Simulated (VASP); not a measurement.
# Si3AsF (Pm-3m) in VASP: notebook

The runs below take Si3AsF through relaxation of cell and atoms, single point, with PBE.

Program: VASP 6.6.1. These are calculated values, not measurements. Logs are shortened: lines on timing, memory, paths and dates and some standing lists are left out, and cuts for length are marked.

## Step 1: The cell of the first run

It takes space group Pm-3m (No. 221, cubic). The conventional cell has a = 4.462 Å, b = 4.462 Å, c = 4.462 Å, α = 90.00°, β = 90.00°, γ = 90.00°. Si (site symmetry 4/mmm) has 2 F at 2.23 Å within 3.0 Å. Within 4.2 Å of As (site symmetry m-3m) lie 12 Si at 3.16 Å and 8 F at 3.86 Å. F (site symmetry m-3m) has 6 Si at 2.23 Å within 3.0 Å.

The cell was generated, and may not be a known phase.

## Step 2: Relaxation of cell and atoms, PBE

INCAR

```
ALGO = Normal
EDIFF = 1E-7
EDIFFG = -0.01
ENCUT = 600
GGA = PE
GGA_COMPAT = False
IBRION = 2
ISIF = 3
ISMEAR = 0
LASPH = True
LCHARG = False
LREAL = False
LWAVE = False
NELM = 120
NELMIN = 4
NSW = 100
PREC = Accurate
SIGMA = 0.1
```

KPOINTS

```
k-points
0
Gamma
  8 8 8
```

POSCAR

```
Si3AsF
1.0
    4.4618630998      0.0000000000      0.0000000000
    0.0000000000      4.4618630998      0.0000000000
    0.0000000000      0.0000000000      4.4618630998
Si As F
3 1 1
Direct
    0.0000000000      0.5000000000      0.5000000000
    0.5000000000      0.0000000000      0.5000000000
    0.5000000000      0.5000000000      0.0000000000
    0.0000000000      0.0000000000      0.0000000000
    0.5000000000      0.5000000000      0.5000000000
```

Potentials or basis: VASP PAW PBE potentials, release 64 (Si, As, F).

The run is started by

```
cat potpaw_PBE.64/Si/POTCAR potpaw_PBE.64/As/POTCAR potpaw_PBE.64/F/POTCAR > POTCAR
mpirun -np 1 vasp_std > vasp.out
```

OUTCAR:

```text
EDIFF = 1E-7
   EDIFFG = -0.01
   ENCUT = 600
   GGA = PE
   IBRION = 2
   ISIF = 3
   ISMEAR = 0
   LASPH = True
   LREAL = False
   NELM = 120
   NELMIN = 4
   NSW = 100
   PREC = Accurate

 ion  position               nearest neighbor table
   1  0.000  0.500  0.500-   5 2.23   5 2.23
   2  0.500  0.000  0.500-   5 2.23   5 2.23
   3  0.500  0.500  0.000-   5 2.23   5 2.23
   4  0.000  0.000  0.000-
   5  0.500  0.500  0.500-   1 2.23   2 2.23   3 2.23   3 2.23   2 2.23   1 2.23

  LATTYP: Found a simple cubic cell.
 ALAT       =     4.4618630998

  Lattice vectors:

 A1 = (   4.4618630998,   0.0000000000,   0.0000000000)
 A2 = (   0.0000000000,   4.4618630998,   0.0000000000)
 A3 = (   0.0000000000,   0.0000000000,   4.4618630998)

Analysis of symmetry for initial positions (statically):
=====================================================================
 Subroutine PRICEL returns:
 Original cell was already a primitive cell.

 Routine SETGRP: Setting up the symmetry group for a
 simple cubic supercell.

 Subroutine GETGRP returns: Found 48 space group operations
 (whereof 48 operations were pure point group operations)
 out of a pool of 48 trial point group operations.

The static configuration has the point symmetry O_h .

Analysis of symmetry for dynamics (positions and initial velocities):
=====================================================================
 Subroutine PRICEL returns:
 Original cell was already a primitive cell.

 Routine SETGRP: Setting up the symmetry group for a
 simple cubic supercell.

 Subroutine GETGRP returns: Found 48 space group operations
 (whereof 48 operations were pure point group operations)
 out of a pool of 48 trial point group operations.

The dynamic configuration has the point symmetry O_h .

 Subroutine INISYM returns: Found 48 space group operations
 (whereof 48 operations are pure point group operations),
 and found     1 'primitive' translations

----------------------------------------------------------------------------------------

                                     Primitive cell

  volume of cell :      88.8278

  direct lattice vectors                    reciprocal lattice vectors
     4.461863100  0.000000000  0.000000000     0.224121623  0.000000000  0.000000000
     0.000000000  4.461863100  0.000000000     0.000000000  0.224121623  0.000000000
     0.000000000  0.000000000  4.461863100     0.000000000  0.000000000  0.224121623

  length of vectors
     4.461863100  4.461863100  4.461863100     0.224121623  0.224121623  0.224121623

  position of ions in fractional coordinates (direct lattice)
     0.000000000  0.500000000  0.500000000
     0.500000000  0.000000000  0.500000000
     0.500000000  0.500000000  0.000000000
     0.000000000  0.000000000  0.000000000
     0.500000000  0.500000000  0.500000000

  ion indices of the primitive-cell ions
   primitive index   ion index
                 1           1
                 2           2
                 3           3
                 4           4
                 5           5

----------------------------------------------------------------------------------------

 KPOINTS: k-points

Automatic generation of k-mesh.
 Grid dimensions read from file:
 generate k-points for:    8    8    8

 Generating k-lattice:

  Cartesian coordinates                     Fractional coordinates (reciprocal lattice)
     0.028015203  0.000000000  0.000000000     0.125000000  0.000000000  0.000000000
     0.000000000  0.028015203  0.000000000     0.000000000  0.125000000  0.000000000
     0.000000000  0.000000000  0.028015203     0.000000000  0.000000000  0.125000000

  Length of vectors
     0.028015203  0.028015203  0.028015203

  Shift w.r.t. Gamma in fractional coordinates (k-lattice)
     0.000000000  0.000000000  0.000000000

 Subroutine IBZKPT returns following result:
 ===========================================

 Found     35 irreducible k-points:

 Following reciprocal coordinates:
            Coordinates               Weight
  0.000000  0.000000  0.000000      1.000000
  0.125000  0.000000  0.000000      6.000000
  0.250000  0.000000  0.000000      6.000000
  0.375000  0.000000  0.000000      6.000000
  0.500000  0.000000  0.000000      3.000000
  0.125000  0.125000  0.000000     12.000000
[... 16 lines left out ...]
  0.375000  0.375000  0.125000     24.000000
  0.500000  0.375000  0.125000     24.000000
 [... further k-points ...]
   k-points           NKPTS =     35   k-points in BZ     NKDIM =     35   number of bands    NBANDS=     16
   number of dos      NEDOS =    301   number of ions     NIONS =      5
   total plane-waves  NPLWV =  46656
   dimension x,y,z NGX =    36 NGY =   36 NGZ =   36
   dimension x,y,z NGXF=    72 NGYF=   72 NGZF=   72
   ions per type =               3   1   1
   NGX,Y,Z   is equivalent  to a cutoff of  13.41, 13.41, 13.41 a.u.
   NGXF,Y,Z  is equivalent  to a cutoff of  26.83, 26.83, 26.83 a.u.
 SYSTEM =  unknown system
   PREC   = accura    normal or accurate (medium, high low for compatibility)
   ISTART =      0    job   : 0-new  1-cont  2-samecut
   ICHARG =      2    charge: 1-file 2-atom 10-const
   ISPIN  =      1    spin polarized calculation?
   LNONCOLLINEAR =      F non collinear calculations
   LSORBIT =      F    spin-orbit coupling
   LASPH  =      T    aspherical Exc in radial PAW
   ENCUT  =  600.0 eV  44.10 Ry    6.64 a.u.   8.91  8.91  8.91*2*pi/ulx,y,z
   NELM   =    120;   NELMIN=  4; NELMDL= -5     # of ELM steps
   EDIFF  = 0.1E-06   stopping-criterion for ELM
   LREAL  =      F    real-space projection
   EDIFFG = -.1E-01   stopping-criterion for IOM
   NSW    =    100    number of steps for IOM
   IBRION =      2    ionic relax: 0-MD 1-quasi-New 2-CG
   NFREE  =      1    steps in history (QN), initial steepest desc. (CG)
   ISIF   =      3    stress and relaxation
   ISYM   =      2    0-nonsym 1-usesym 2-fastsym
   POTIM  = 0.5000    time-step for ionic-motion
   TEBEG  =    0.0;   TEEND  =   0.0 temperature during run
   PSTRESS=    0.0 pullay stress
   NELECT =      24.0000    total number of electrons
   NUPDOWN=      -1.0000    fix difference up-down
   EMIN   =  10.00;   EMAX   =-10.00  energy-range for DOS
   EFERMI =   0.00;   METHOD = LEGACY
   ISMEAR =     0;   SIGMA  =   0.10  broadening in eV -4-tet -1-fermi 0-gaus
   EFERMI_NEDOS =   21; number of points for ismear=-14 and -15
   IALGO  =     38    algorithm
   IMIX   =      4    mixing-type and parameters
     AMIX     =   0.40;   BMIX     =  1.00
     AMIX_MAG =   1.60;   BMIX_MAG =  1.00
  volume/ion in A,a.u.               =      17.77       119.89
  Fermi-wavevector in a.u.,A,eV,Ry     =   1.058349  1.999990 15.239928  1.120103
  Thomas-Fermi vector in A             =   2.193655
   LORBIT       =      0    0 simple, 1 ext, 2 COOP (PROOUT), +10 PAW based schemes
   GGA     = PE    functional components
   LHFCALC =     F    Hartree Fock is set to
   AEXX    =    0.0000 exact exchange contribution
   IVDW    =     0    specifies the selected vdW correction
   LEPSILON=     F    determine dielectric tensor
   LRPA    =     F    only Hartree local field effects (RPA)
 conjugate gradient relaxation of ions
 non-spin polarized calculation
 Gauss-broadening in eV      SIGMA  =   0.10
  energy-cutoff  :      600.00
  volume of cell :       88.83
 maximum number of plane-waves:      3016
 NGX is ok and might be reduce to    36

--------------------------------------- Ionic step        1  -------------------------------------------

 number of electron      23.9999998 magnetization

 Free energy of the ion-electron system (eV)
  ---------------------------------------------------
  ext. energy  EPLUGINS =         0.00000000
  ---------------------------------------------------
  free energy    TOTEN  =       -20.17192353 eV

  energy without entropy =      -20.15898098  energy(sigma->0) =      -20.16545225

------------------------ aborting loop because EDIFF is reached ----------------------------------------

  FORCE on cell =-STRESS in cart. coord.  units (eV):
  Direction    XX          YY          ZZ          XY          YZ          ZX
  --------------------------------------------------------------------------------------
  -------------------------------------------------------------------------------------
  Total       -0.1287680     -0.1287680     -0.1287680      0.0000000      0.0000000     -0.0000000
  in kB       -2.3225745     -2.3225745     -2.3225745      0.0000000      0.0000000     -0.0000000
  external PRESSURE =      -2.3225745 kB  Pullay stress =       0.0000000 kB

 VOLUME and BASIS-vectors are now :
 -----------------------------------------------------------------------------
  energy-cutoff  :      600.00
  volume of cell :       88.83
      direct lattice vectors                 reciprocal lattice vectors
     4.461863100  0.000000000  0.000000000     0.224121623  0.000000000  0.000000000
     0.000000000  4.461863100  0.000000000     0.000000000  0.224121623  0.000000000
     0.000000000  0.000000000  4.461863100     0.000000000  0.000000000  0.224121623

 POSITION                                       TOTAL-FORCE (eV/Angst)
 -----------------------------------------------------------------------------------
      0.00000      2.23093      2.23093         0.000000      0.000000      0.000000
      2.23093      0.00000      2.23093         0.000000      0.000000      0.000000
      2.23093      2.23093      0.00000         0.000000      0.000000      0.000000
      0.00000      0.00000      0.00000         0.000000      0.000000      0.000000
      2.23093      2.23093      2.23093         0.000000      0.000000      0.000000
 -----------------------------------------------------------------------------------
    total drift:                                0.000000      0.000000      0.000000

  FREE ENERGIE OF THE ION-ELECTRON SYSTEM (eV)
  ---------------------------------------------------
  free  energy   TOTEN  =       -20.1719235250 eV

  energy  without entropy=      -20.1589809767  energy(sigma->0) =      -20.16545225

--------------------------------------- Ionic step        2  -------------------------------------------

 number of electron      23.9999996 magnetization

 Free energy of the ion-electron system (eV)
  ---------------------------------------------------
  ext. energy  EPLUGINS =         0.00000000
  ---------------------------------------------------
  free energy    TOTEN  =       -20.17217289 eV

  energy without entropy =      -20.15933249  energy(sigma->0) =      -20.16575269

 E-fermi :   6.3360     XC(G=0): -10.1343

 val. band max:        6.3025643409   @ k =   0.3750   0.1250   0.1250
 cond. band min:       6.3503521785   @ k =   0.5000   0.3750   0.0000
 fundamental gap:      0.0477878375
 Fermi energy:         6.3360079247

 k-point     1 :       0.0000    0.0000    0.0000
  band No.  band energies     occupation
      1     -20.4937      2.00000
      2      -5.7763      2.00000
      3      -2.9887      2.00000
      4      -2.9887      2.00000
      5      -2.9887      2.00000
      6      -0.4293      2.00000
[... 8 lines left out ...]
     15       9.1979      0.00000
     16       9.1979      0.00000

 k-point     2 :       0.1250    0.0000    0.0000
  band No.  band energies     occupation
      1     -20.4918      2.00000
      2      -5.7359      2.00000
      3      -3.0780      2.00000
      4      -2.9754      2.00000
      5      -2.9754      2.00000
      6      -0.6800      2.00000
[... 8 lines left out ...]
     15       8.7950      0.00000
     16       8.9935      0.00000
[... 387 lines left out ...]
      5      -3.0993      2.00000
      6      -0.7468      2.00000
[... 8 lines left out ...]
     15       7.8722      0.00000
     16       8.9475      0.00000

 k-point    24 :       0.5000    0.3750    0.1250
  band No.  band energies     occupation
      1     -20.4682      2.00000
      2      -4.7449      2.00000
      3      -4.0209      2.00000
      4      -3.7769      2.00000
      5      -3.0856      2.00000
      6      -0.6035      2.00000
[... 8 lines left out ...]
     15       7.5931      0.00000
     16       9.3737      0.00000

 [... further k-points ...]

------------------------ aborting loop because EDIFF is reached ----------------------------------------

  FORCE on cell =-STRESS in cart. coord.  units (eV):
  Direction    XX          YY          ZZ          XY          YZ          ZX
  --------------------------------------------------------------------------------------
  -------------------------------------------------------------------------------------
  Total       -0.0080788     -0.0080788     -0.0080788      0.0000000      0.0000000     -0.0000000
  in kB       -0.1462612     -0.1462612     -0.1462612      0.0000000      0.0000000     -0.0000000
  external PRESSURE =      -0.1462612 kB  Pullay stress =       0.0000000 kB

 VOLUME and BASIS-vectors are now :
 -----------------------------------------------------------------------------
  energy-cutoff  :      600.00
  volume of cell :       88.50
      direct lattice vectors                 reciprocal lattice vectors
     4.456319585  0.000000000 -0.000000000     0.224400423 -0.000000000  0.000000000
     0.000000000  4.456319585 -0.000000000    -0.000000000  0.224400423 -0.000000000
     0.000000000  0.000000000  4.456319585     0.000000000  0.000000000  0.224400423

 POSITION                                       TOTAL-FORCE (eV/Angst)
 -----------------------------------------------------------------------------------
      0.00000      2.22816      2.22816        -0.000000     -0.000000      0.000000
      2.22816      0.00000      2.22816        -0.000000     -0.000000      0.000000
      2.22816      2.22816     -0.00000        -0.000000     -0.000000      0.000000
      0.00000      0.00000      0.00000        -0.000000     -0.000000      0.000000
      2.22816      2.22816      2.22816         0.000000      0.000000      0.000000
 -----------------------------------------------------------------------------------
    total drift:                                0.000000      0.000000      0.000000

  FREE ENERGIE OF THE ION-ELECTRON SYSTEM (eV)
  ---------------------------------------------------
  free  energy   TOTEN  =       -20.1721728895 eV

  energy  without entropy=      -20.1593324944  energy(sigma->0) =      -20.16575269

 reached required accuracy - stopping structural energy minimisation
```

Run time: 2 min. Hardware: 1 thread of Intel Xeon (Emerald Rapids), shared host; peak memory 0.25 GiB.

Results:

```yaml
Free_energy: -20.1722 eV
Relaxed_volume: 17.70 Å³/atom
Relaxed_cell: a = 4.456 Å, b = 4.456 Å, c = 4.456 Å, α = 90.00°, β = 90.00°, γ = 90.00°
Space_group_after_relaxing_to_0.1_Å: Pm-3m (No. 221)
Energy_gained_by_relaxing: 0.0 meV/atom
Ionic_steps: 2
Pressure_after_relaxing: 0.0 GPa
Band_gap_on_the_k_mesh: zero (bands 12 and 13 overlap by 2.30 eV)
```

The path:
```
step  energy change (eV)  largest force (eV/Å)  pressure (GPa)  volume (Å³)
   1              0.0000                0.0000           -0.23        88.83
   2             -0.0002                0.0000           -0.01        88.50
```

Final structure:
```
Si As F
1.0
     4.45632    0.00000    0.00000
     0.00000    4.45632    0.00000
     0.00000    0.00000    4.45632
Si As F
3 1 1
Direct
  0.00000 0.50000 0.50000
  0.50000 0.00000 0.50000
  0.50000 0.50000 0.00000
  0.00000 0.00000 0.00000
  0.50000 0.50000 0.50000
```

Levels at points of the mesh, in eV from the Fermi level:
```tsv
k point	band 10	band 11	band 12	band 13	band 14	band 15
(0.00, 0.00, 0.00)	-3.11	-3.11	1.72	1.72	1.72	2.86
(0.50, 0.00, 0.00)	-2.78	-0.59	-0.33	-0.33	0.24	1.98
(0.50, 0.50, 0.00)	-1.46	-0.98	-0.98	-0.58	-0.58	0.58
(0.50, 0.50, 0.50)	-4.34	-4.34	-1.93	3.73	3.73	3.73
```

## Step 3: Single point, PBE

This run uses another cell than the first one, of 17.72 Å³/atom.

INCAR

```
SYSTEM = Si3AsF
  PREC = Accurate
  ENCUT = 600
  EDIFF = 1E-6
  ISMEAR = 0
  SIGMA = 0.1
  LREAL = .FALSE.
  LASPH = .TRUE.
  NELM = 120
  ALGO = Normal
  ISIF = 2
  LWAVE = .FALSE.
  LCHARG = .FALSE.
  GGA = PE
  NBANDS = 20
  GGA_COMPAT = .FALSE.
```

KPOINTS

```
Automatic mesh
0
G
  8 8 8
  0 0 0
```

POSCAR, as its differences from that of step 2:

```diff
@@ -2,5 +2,5 @@
 1.0
-    4.4618630998      0.0000000000      0.0000000000
-    0.0000000000      4.4618630998      0.0000000000
-    0.0000000000      0.0000000000      4.4618630998
+    4.4582017247      0.0000000000      0.0000000000
+    0.0000000000      4.4582017247      0.0000000000
+    0.0000000000      0.0000000000      4.4582017247
 Si As F
```

Potentials or basis: VASP PAW PBE potentials, release 64 (Si, As, F).

The run is started by

```
cat potpaw_PBE.64/Si/POTCAR potpaw_PBE.64/As/POTCAR potpaw_PBE.64/F/POTCAR > POTCAR
mpirun -np 1 vasp_std > vasp.out
```

Run time: 54 s. Hardware: 1 thread of Intel Xeon 8481C, shared host; peak memory 0.24 GiB.

It converged, with:

```yaml
Free_energy: -20.1720 eV
Pressure: -0.1 GPa
Band_gap_on_the_k_mesh: zero (bands 12 and 13 overlap by 2.29 eV)
```

Levels at points of the mesh, in eV from the Fermi level:
```
           k point  band 10  band 11  band 12  band 13  band 14  band 15
(0.00, 0.00, 0.00)    -3.10    -3.10     1.72     1.72     1.72     2.86
(0.50, 0.00, 0.00)    -2.77    -0.58    -0.33    -0.33     0.24     1.97
(0.50, 0.50, 0.00)    -1.46    -0.98    -0.98    -0.57    -0.57     0.57
(0.50, 0.50, 0.50)    -4.34    -4.34    -1.93     3.72     3.72     3.72
```

The gap in the log of VASP goes by the Fermi energy; the results here count the filled bands.